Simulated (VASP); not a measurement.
# AlSi15C15N (P1) in VASP: notebook

The runs below take AlSi15C15N through single point, with PBEsol.

All numbers are computed with VASP 6.6.1; they aren't measurements. Logs are shortened: lines on timing, memory, paths and dates and some standing lists are left out, and cuts for length are marked.

**1. The cell of the first run**

The typed cell holds 96 atoms: a = 9.235 Å, b = 10.663 Å, c = 10.087 Å, α = 90.00°, β = 90.00°, γ = 90.00°.

**2. Single point, PBEsol**

INCAR reads:

```
SYSTEM = AlSi15C15N
PREC = Accurate
ENCUT = 700
EDIFF = 1E-6
ISMEAR = -1
SIGMA = 0.05
LREAL = Auto
LASPH = .TRUE.
NELM = 120
ALGO = Normal
ISIF = 2
LWAVE = .FALSE.
LCHARG = .FALSE.
GGA = PS
NBANDS = 246
ISYM = -1
GGA_COMPAT = .FALSE.
```

KPOINTS reads:

```
explicit points
1
Reciprocal
  0.25000000   0.25000000   0.25000000 1
```

POSCAR reads:

```
AlSi15C15N
1.0
    9.2348550000      0.0000000000      0.0000000000
    0.0000000000     10.6634920000      0.0000000000
    0.0000000000      0.0000000000     10.0874550000
Si Al C N
45 3 45 3
Direct
    0.1672870000      0.0846870000      0.2521800000
    0.1668300000      0.0847660000      0.7471740000
    0.0010410000      0.3366030000      0.2500730000
    0.0012520000      0.3343270000      0.7486360000
    0.4964870000      0.0838070000      0.2523480000
    0.4976400000      0.0835570000      0.7495940000
    0.3310040000      0.3326210000      0.2514910000
    0.3335680000      0.3319610000      0.7491320000
    0.1703790000      0.5803210000      0.2527390000
    0.1607640000      0.5823440000      0.7522550000
    0.0017420000      0.8364860000      0.2475600000
    0.0017040000      0.8339640000      0.7520940000
    0.8326430000      0.0844470000      0.2478390000
    0.8344920000      0.0850890000      0.7522730000
    0.6658650000      0.3312350000      0.2539830000
    0.6715280000      0.3346200000      0.7492520000
    0.4987300000      0.5821490000      0.2489770000
    0.5005040000      0.5836250000      0.7494650000
    0.3328910000      0.8342700000      0.2483560000
    0.3324800000      0.8347770000      0.7511620000
    0.8304820000      0.5819900000      0.7492790000
    0.6627000000      0.8342550000      0.2520340000
    0.6664570000      0.8355130000      0.7530050000
    0.0004760000      0.1671940000      0.5003470000
    0.9982860000      0.1653710000      0.0007570000
    0.3344860000      0.1653310000      0.5006160000
    0.3323170000      0.1683450000      0.0004050000
    0.1656420000      0.4193910000      0.5003510000
    0.1666680000      0.4193790000      0.9993540000
    0.9976540000      0.6683750000      0.4973260000
    0.0007380000      0.6703560000      0.9989820000
    0.6637240000      0.1673600000      0.4998160000
    0.6655110000      0.1661550000      0.0011370000
    0.5016070000      0.4146710000      0.4998250000
    0.4926740000      0.4204960000      0.9977230000
    0.3340830000      0.6652980000      0.5008820000
    0.3308210000      0.6659820000      0.0011690000
    0.1671600000      0.9152200000      0.0016020000
    0.8337220000      0.4148490000      0.5002940000
    0.8336740000      0.4155430000      0.0016680000
    0.6689980000      0.6685050000      0.5005970000
    0.5011500000      0.9185320000      0.4998580000
    0.4999470000      0.9167330000      0.0010110000
    0.8330210000      0.9164990000      0.4997650000
    0.8344610000      0.9151630000      0.9979780000
    0.8340100000      0.5853570000      0.2492830000
    0.1650180000      0.9122240000      0.4971150000
    0.6635270000      0.6634960000      0.9963290000
    0.9969410000      0.1625490000      0.1891960000
    0.0018080000      0.1666140000      0.6840430000
    0.3324700000      0.1678780000      0.1860500000
    0.3344920000      0.1675660000      0.6865520000
    0.1675420000      0.4120690000      0.1859910000
    0.0023940000      0.6671250000      0.1860270000
    0.9987470000      0.6676820000      0.6897450000
    0.6649550000      0.1662610000      0.1900260000
    0.6679080000      0.1686220000      0.6869170000
    0.5028680000      0.4188070000      0.1897200000
    0.4956660000      0.4132700000      0.6884020000
    0.3326540000      0.6662020000      0.1881110000
    0.1678340000      0.9176330000      0.1885390000
    0.1635000000      0.9158910000      0.6939710000
    0.8343210000      0.4184730000      0.1898880000
    0.8317850000      0.4145450000      0.6912850000
    0.6682830000      0.6651210000      0.1874290000
    0.6656460000      0.6677140000      0.6857500000
    0.4997290000      0.9193030000      0.1928750000
    0.5001020000      0.9184130000      0.6892300000
    0.8312220000      0.9181140000      0.1891990000
    0.8312940000      0.9174670000      0.6889570000
    0.1680980000      0.0842220000      0.9386670000
    0.9990080000      0.3352290000      0.4399880000
    0.0029290000      0.3331820000      0.9341380000
    0.4990880000      0.0846980000      0.4374660000
    0.5010390000      0.0819250000      0.9372430000
    0.3343500000      0.3335670000      0.4348080000
    0.3352450000      0.3324730000      0.9373880000
    0.1629300000      0.5836010000      0.4390090000
    0.1661060000      0.5816630000      0.9389890000
    0.9960320000      0.8350900000      0.4348870000
    0.0003510000      0.8339980000      0.9377160000
    0.8346910000      0.0837200000      0.4344520000
    0.8302000000      0.0850370000      0.9362890000
    0.6671780000      0.3306020000      0.4394400000
    0.6634380000      0.3344030000      0.9399990000
    0.5016720000      0.5836550000      0.4404090000
    0.4991900000      0.5852790000      0.9407630000
    0.3384160000      0.8340480000      0.4382360000
    0.3332720000      0.8280320000      0.9351110000
    0.8292460000      0.5832270000      0.4386050000
    0.8355730000      0.5834710000      0.9353660000
    0.6659480000      0.8355600000      0.4417430000
    0.6642690000      0.8306600000      0.9401450000
    0.1683460000      0.4154660000      0.6854640000
    0.3329740000      0.6679050000      0.6868580000
    0.1665590000      0.0810560000      0.4403070000
```

Potentials or basis: VASP PAW PBE potentials, release 64 (Si, Al, C, N).

On the command line:

```bash
$ cat potpaw_PBE.64/Si/POTCAR potpaw_PBE.64/Al/POTCAR potpaw_PBE.64/C/POTCAR potpaw_PBE.64/N/POTCAR > POTCAR
$ mpirun -np 1 vasp_std > vasp.out
```

OUTCAR:

```text
SYSTEM = AlSi15C15N
   PREC = Accurate
   ENCUT = 700
   EDIFF = 1E-6
   ISMEAR = -1
   LREAL = Auto
   LASPH = .TRUE.
   NELM = 120
   ISIF = 2
   GGA = PS
   ISYM = -1

 ion  position               nearest neighbor table
   1  0.167  0.085  0.252-  51 1.89  49 1.89  61 1.89  96 1.90   5 3.04   7 3.05  11 3.06  26 3.07
                            24 3.07  19 3.08  47 3.08  13 3.09  27 3.09   3 3.09  25 3.10  38 3.11
   2  0.167  0.085  0.747-  50 1.87  62 1.88  52 1.88  71 1.93   8 3.05  26 3.05  24 3.05   6 3.06
                             4 3.07  14 3.07  20 3.07  12 3.08  27 3.11  25 3.12  47 3.12  38 3.14
   3  0.001  0.337  0.250-  53 1.85  63 1.87  72 1.92  49 1.96   9 3.03   7 3.05  40 3.06  46 3.07
                            39 3.07  28 3.08  29 3.08   1 3.09  15 3.10  24 3.10  13 3.11  25 3.11
   4  0.001  0.334  0.749-  73 1.87  64 1.88  94 1.88  50 1.90  10 3.03  16 3.04  28 3.07  39 3.07
                             8 3.07   2 3.07  14 3.07  24 3.07  21 3.08  29 3.09  40 3.11  25 3.12
   5  0.496  0.084  0.252-  67 1.85  74 1.87  51 1.88  56 1.89   1 3.04  26 3.04  42 3.06  19 3.06
                             7 3.06  15 3.07  32 3.07  22 3.07  27 3.09  43 3.10  33 3.10  13 3.10
   6  0.498  0.084  0.750-  68 1.86  52 1.86  75 1.89  57 1.92   8 3.05   2 3.06  26 3.06  20 3.06
                            23 3.07  42 3.07  32 3.08  27 3.09  43 3.10  33 3.10  14 3.11  16 3.12
   7  0.331  0.333  0.251-  76 1.85  53 1.85  51 1.88  58 1.94   9 3.03   1 3.05   3 3.05   5 3.06
                            17 3.08  27 3.08  28 3.08  26 3.08  34 3.09  15 3.09  29 3.10  35 3.11
   8  0.334  0.332  0.749-  59 1.84  52 1.86  94 1.88  77 1.90   6 3.05   2 3.05  35 3.06   4 3.07
                            26 3.07  27 3.08  34 3.08  28 3.09  18 3.09  29 3.10  10 3.11  16 3.12
   9  0.170  0.580  0.253-  60 1.87  78 1.88  53 1.92  54 1.93   7 3.03  28 3.03  17 3.03   3 3.03
[... 37 lines left out ...]
  28  0.166  0.419  0.500-  78 1.86  94 1.87  72 1.88  76 1.92   9 3.03  36 3.05  39 3.07   4 3.07
                            30 3.08   3 3.08  10 3.08   7 3.08  24 3.09   8 3.09  34 3.10  26 3.13
  29  0.167  0.419  0.999-  79 1.83  53 1.88  73 1.89  77 1.92  35 3.01  37 3.04  10 3.04  40 3.08
                             9 3.08  27 3.08  31 3.08   3 3.08   4 3.09   8 3.10   7 3.10  25 3.12
  30  0.998  0.668  0.497-  78 1.87  80 1.89  90 1.90  55 1.94  47 3.02  41 3.04  44 3.05  46 3.05
                            28 3.08   9 3.08  11 3.09  39 3.10  36 3.11  21 3.11  10 3.12  12 3.12
  31  0.001  0.670  0.999-  81 1.85  54 1.89  79 1.90  91 1.90  45 3.03  38 3.03  12 3.04  10 3.04
                            37 3.05  11 3.07  29 3.08  46 3.09  48 3.12  21 3.12  40 3.12
  32  0.664  0.167  0.500-  84 1.84  74 1.87  57 1.89  82 1.93  34 3.03  15 3.03  26 3.04  42 3.05
                             5 3.07  39 3.07   6 3.08  16 3.09  44 3.10  24 3.11  13 3.11  14 3.12
  33  0.666  0.166  0.001-  83 1.87  75 1.88  85 1.90  56 1.91  13 3.06  43 3.07  25 3.07  27 3.08
                            40 3.08  14 3.08  45 3.10  15 3.10   6 3.10   5 3.10  16 3.11  35 3.15
  34  0.502  0.415  0.500-  84 1.87  76 1.89  86 1.90  59 1.90  32 3.03  15 3.04  39 3.07  26 3.07
                             8 3.08  16 3.09   7 3.09  36 3.09  18 3.10  17 3.10  28 3.10  41 3.12
  35  0.493  0.420  0.998-  77 1.83  87 1.85  85 1.92  58 1.94  29 3.01  37 3.01  48 3.03  18 3.05
                             8 3.06  17 3.07  27 3.07   7 3.11  16 3.14  33 3.15
  36  0.334  0.665  0.501-  95 1.88  86 1.88  88 1.91  78 1.91  28 3.05  47 3.06   9 3.06  18 3.07
                            34 3.09  17 3.09  41 3.09  20 3.10  30 3.11  42 3.11  19 3.12  10 3.13
  37  0.331  0.666  0.001-  89 1.85  79 1.88  87 1.88  60 1.89  35 3.01  29 3.04  31 3.05  38 3.06
                            19 3.07  48 3.07  17 3.07   9 3.08  10 3.09  43 3.10  20 3.10  18 3.11
  38  0.167  0.915  0.002-  81 1.88  61 1.89  71 1.91  89 1.92  31 3.03  11 3.03  19 3.05  37 3.06
                            12 3.07  45 3.07  43 3.07  20 3.07  25 3.09  27 3.10   1 3.11   2 3.14
  39  0.834  0.415  0.500-  72 1.85  84 1.88  90 1.90  64 1.93  16 3.05  24 3.06  15 3.06  28 3.07
                             4 3.07  34 3.07  32 3.07   3 3.07  21 3.08  30 3.10  41 3.10  46 3.12
  40  0.834  0.416  0.002-  63 1.90  85 1.90  91 1.91  73 1.92   3 3.06  25 3.07  29 3.08  48 3.08
                            16 3.08  33 3.08  46 3.09  21 3.10   4 3.11  15 3.11  31 3.12
  41  0.669  0.669  0.501-  90 1.85  66 1.87  92 1.88  86 1.89  30 3.04  44 3.05  21 3.06  22 3.07
                            42 3.08  46 3.09  18 3.09  36 3.09  39 3.10  23 3.11  34 3.12  17 3.12
  42  0.501  0.919  0.500-  92 1.86  88 1.86  74 1.88  68 1.91  22 3.05  32 3.05  26 3.05   5 3.06
                            44 3.06   6 3.07  41 3.08  23 3.10  47 3.10  20 3.11  19 3.11  36 3.11
  43  0.500  0.917  0.001-  75 1.88  93 1.88  89 1.93  67 1.94  23 3.06  19 3.06  33 3.07  22 3.07
[... 314 lines left out ...]
   NELECT =     384.0000    total number of electrons
   NUPDOWN=      -1.0000    fix difference up-down
   EMIN   =  10.00;   EMAX   =-10.00  energy-range for DOS
   EFERMI =   0.00;   METHOD = LEGACY
   ISMEAR =    -1;   SIGMA  =   0.05  broadening in eV -4-tet -1-fermi 0-gaus
   EFERMI_NEDOS =   21; number of points for ismear=-14 and -15
   IALGO  =     38    algorithm
   IMIX   =      4    mixing-type and parameters
     AMIX     =   0.40;   BMIX     =  1.00
     AMIX_MAG =   1.60;   BMIX_MAG =  1.00
  volume/ion in A,a.u.               =      10.35        69.83
  Fermi-wavevector in a.u.,A,eV,Ry     =   1.192564  2.253618 19.350312  1.422208
  Thomas-Fermi vector in A             =   2.328599
   LORBIT       =      0    0 simple, 1 ext, 2 COOP (PROOUT), +10 PAW based schemes
   GGA     = PS    functional components
   LHFCALC =     F    Hartree Fock is set to
   AEXX    =    0.0000 exact exchange contribution
   IVDW    =     0    specifies the selected vdW correction
   LEPSILON=     F    determine dielectric tensor
   LRPA    =     F    only Hartree local field effects (RPA)
 non-spin polarized calculation
  energy-cutoff  :      700.00
  volume of cell :      993.37
 maximum number of plane-waves:     41771
 NGX is ok and might be reduce to    80

 number of electron     384.0000002 magnetization

 Free energy of the ion-electron system (eV)
  ---------------------------------------------------
  ext. energy  EPLUGINS =         0.00000000
  ---------------------------------------------------
  free energy    TOTEN  =      -755.18838603 eV

  energy without entropy =     -755.18838602  energy(sigma->0) =     -755.18838602

 E-fermi :   9.5704     XC(G=0): -11.4807

 val. band max:        8.5014348331   @ k =   0.2500   0.2500   0.2500
 cond. band min:      10.6407191929   @ k =   0.2500   0.2500   0.2500
 fundamental gap:      2.1392843597
 Fermi energy:         9.5703801415

 k-point     1 :       0.2500    0.2500    0.2500
  band No.  band energies     occupation
      1      -9.7019      2.00000
      2      -8.8539      2.00000
      3      -8.5124      2.00000
      4      -6.9036      2.00000
      5      -6.5950      2.00000
      6      -6.4110      2.00000
[... 196 lines left out ...]
    203      11.7332      0.00000
    204      11.8538      0.00000
 [bands above 204 left out]

------------------------ aborting loop because EDIFF is reached ----------------------------------------

  FORCE on cell =-STRESS in cart. coord.  units (eV):
  Direction    XX          YY          ZZ          XY          YZ          ZX
  --------------------------------------------------------------------------------------
  -------------------------------------------------------------------------------------
  Total        7.3868167      4.3167584      5.2015165      3.2472513     -1.0526095      1.0015383
  in kB       11.9139772      6.9623715      8.3893714      5.2373951     -1.6977227      1.6153513
  external PRESSURE =       9.0885734 kB  Pullay stress =       0.0000000 kB

 VOLUME and BASIS-vectors are now :
 -----------------------------------------------------------------------------
  energy-cutoff  :      700.00
  volume of cell :      993.37
      direct lattice vectors                 reciprocal lattice vectors
     9.234855000  0.000000000  0.000000000     0.108285404  0.000000000  0.000000000
     0.000000000 10.663492000  0.000000000     0.000000000  0.093777911  0.000000000
     0.000000000  0.000000000 10.087455000     0.000000000  0.000000000  0.099133032

 POSITION                                       TOTAL-FORCE (eV/Angst)
 -----------------------------------------------------------------------------------
      1.54487      0.90306      2.54385        -0.342442     -0.378923     -0.846727
      1.54065      0.90390      7.53708         0.042986     -1.140777      1.156305
      0.00961      3.58936      2.52260        -1.302128     -0.531012     -0.602038
      0.01156      3.56509      7.55183        -1.075456     -0.799149      0.598683
      4.58499      0.89368      2.54555         0.667961      0.036465     -0.818731
      4.59563      0.89101      7.56150         1.147665      0.033965      0.596916
[... 88 lines left out ...]
      3.07497      7.12220      6.92865        -0.579156     -0.833128      0.184466
      1.53815      0.86434      4.44158         0.254772      2.359221     -0.779039
 -----------------------------------------------------------------------------------
    total drift:                                0.013859      0.011058      0.012140

  FREE ENERGIE OF THE ION-ELECTRON SYSTEM (eV)
  ---------------------------------------------------
  free  energy   TOTEN  =      -755.1883860255 eV

  energy  without entropy=     -755.1883860230  energy(sigma->0) =     -755.18838602
```

It took 17 min on 1 thread of Intel Xeon Platinum 8488C (Sapphire Rapids), shared host; peak memory 1.4 GiB.

Results:

```yaml
Free_energy: -755.1884 eV
Pressure: 0.9 GPa
Largest_force: 4.490 eV/Å
Band_gap_on_the_k_mesh: 2.14 eV
```

Forces on the atoms (eV/Å):
```
Si  -0.342 -0.379 -0.847
Si   0.043 -1.141  1.156
Si  -1.302 -0.531 -0.602
Si  -1.075 -0.799  0.599
Si   0.668  0.036 -0.819
Si   1.148  0.034  0.597
Si   1.120  0.441 -1.241
Si   0.642 -0.351  0.875
Si  -1.337  1.050 -1.494
Si   0.193  0.952  0.376
Si  -1.023 -1.439  0.309
Si  -0.767  0.397 -0.044
Si  -0.610 -0.815  0.242
Si  -0.579 -0.513 -0.584
Si   0.885  0.971 -1.288
Si  -1.503 -0.877  1.366
Si   1.841  1.522 -0.234
Si   0.464 -0.289  1.187
Si   0.457 -0.610  0.852
Si  -0.292  0.897 -0.189
Si   0.143  0.396  1.174
Si   0.921 -1.883 -0.599
Si  -0.007 -0.285  0.664
Si  -0.598 -0.258 -0.835
Si   0.448  0.138 -0.257
Si  -0.138  0.355 -0.473
Si   0.316 -0.737 -0.332
Si   0.204 -0.529 -1.304
Si  -0.089 -1.171  0.308
Si  -1.206  0.358 -0.213
Si  -1.302 -1.150  0.828
Si   1.079 -0.326  0.093
Si  -0.256  0.557  0.066
Si   0.196  0.698 -0.224
Si   1.922  0.050  0.804
Si   0.333  0.964 -1.332
Si   1.092 -0.397  0.185
Si   0.098  0.378 -0.703
Si  -0.828  1.440 -0.151
Si  -0.243  1.199  0.159
Si  -0.110 -0.146 -0.751
Si  -0.149 -0.773  0.102
Si   0.643 -0.728  0.080
Si   0.181 -0.019 -0.144
Si  -1.348 -0.170  0.627
Al  -0.219  0.383 -0.126
Al   0.202 -0.009  0.953
Al   1.547  0.460  1.719
C    1.198  1.224  0.342
C    0.431  0.684  0.338
C   -0.208 -0.092  1.172
C   -0.973  0.200 -0.405
C    0.189  0.856  0.425
C    2.404  1.034 -0.226
C    0.756 -0.687 -0.773
C   -0.330 -0.099 -0.162
C   -0.357 -0.363  0.092
C   -1.329 -1.225 -0.201
C    0.257  1.123 -0.476
C   -0.195 -0.132  0.218
C    0.289  0.722  0.255
C    1.018  0.263 -0.034
C    0.069 -3.046 -0.607
C    1.425  0.508 -1.288
C   -2.850  1.683  1.497
C   -0.563  0.048  0.409
C   -0.737  0.108 -0.944
C   -0.594 -0.507 -0.424
C    0.293  0.198 -0.569
C    0.732  0.140 -0.054
C   -0.324 -0.073 -0.283
C    1.226 -0.699  0.304
C    0.153 -0.183  0.233
C   -0.553 -0.069  0.365
C   -0.865  0.550  0.155
C   -1.005 -0.411  1.600
C   -1.416  0.332 -0.722
C    1.027 -0.216  1.235
C    0.329  0.372 -1.257
C   -0.999 -1.009 -0.301
C    0.312  0.305  0.094
C   -0.007  0.282  0.825
C    0.821 -0.129  0.495
C   -0.183  0.320  0.249
C    0.127 -0.213 -0.520
C   -0.815 -0.580  0.499
C   -3.392 -1.590 -2.476
C    0.646 -1.196 -0.232
C   -0.185  0.753  0.687
C    1.053 -0.590  2.443
C    1.611 -1.235 -0.728
C   -0.005  0.220 -0.232
C    0.362  2.880 -1.176
N    0.025  0.660  0.219
N   -0.579 -0.833  0.184
N    0.255  2.359 -0.779
```

Levels at points of the mesh, in eV from the valence-band top:
```
           k point  band 188  band 189  band 190  band 191  band 192  band 193  band 194  band 195  band 196  band 197
(0.25, 0.25, 0.25)     -0.78     -0.69     -0.35     -0.17      0.00      2.14      2.28      2.38      2.45      2.61
```

Caveat: the PAW data sets were made with another functional, which shifts forces and pressure a little; a shifted mesh leaves out Γ, where band edges can lie. A k mesh can miss the band edges.

(Continued in part 2 of 3.)
